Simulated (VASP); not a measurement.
Here is a VASP 6.6.1 calculation.

File INCAR:

```
SYSTEM = CsBr
  PREC = Accurate
  ENCUT = 500
  EDIFF = 1E-6
  ISMEAR = 1
  SIGMA = 0.05
  LREAL = .False.
  LASPH = .True.
  NELM = 120
  ALGO = Normal
  ISIF = 2
  LWAVE = .False.
  LCHARG = .False.
  NBANDS = 15
  GGA_COMPAT = .False.
```

Contents of KPOINTS:

```
Automatic mesh
0
Gamma
  4 4 4
  0 0 0
```

File POSCAR:

```
CsBr
1.0
    0.0000000000      3.6395080000      3.6395080000
    3.6395080000      0.0000000000      3.6395080000
    3.6395080000      3.6395080000      0.0000000000
Cs Br
1 1
Direct
    0.0000000000      0.0000000000      0.0000000000
    0.5000000000      0.5000000000      0.5000000000
```

Potentials or basis: VASP PAW LDA potentials, release 64 (Cs_sv, Br).

Command:

```bash
$ cat potpaw_LDA.64/Cs_sv/POTCAR potpaw_LDA.64/Br/POTCAR > POTCAR
$ mpirun -np 1 vasp_std > vasp.out
```

Problem. Predict the pressure.

Solution. -1.3 GPa.

Problem. What does it give for the band gap on the k mesh?

Solution. 3.98 eV, direct.

Caveat: spin-orbit coupling is left out, which moves the levels of the heavy elements. Expect the measured gap to be larger: semilocal functionals such as LDA lack the derivative discontinuity.

The LDA single point behind this (2 atoms in its input) took 24 s of wall time on one MPI rank of Intel Xeon 8259CL. The host was shared, so the time is rough.
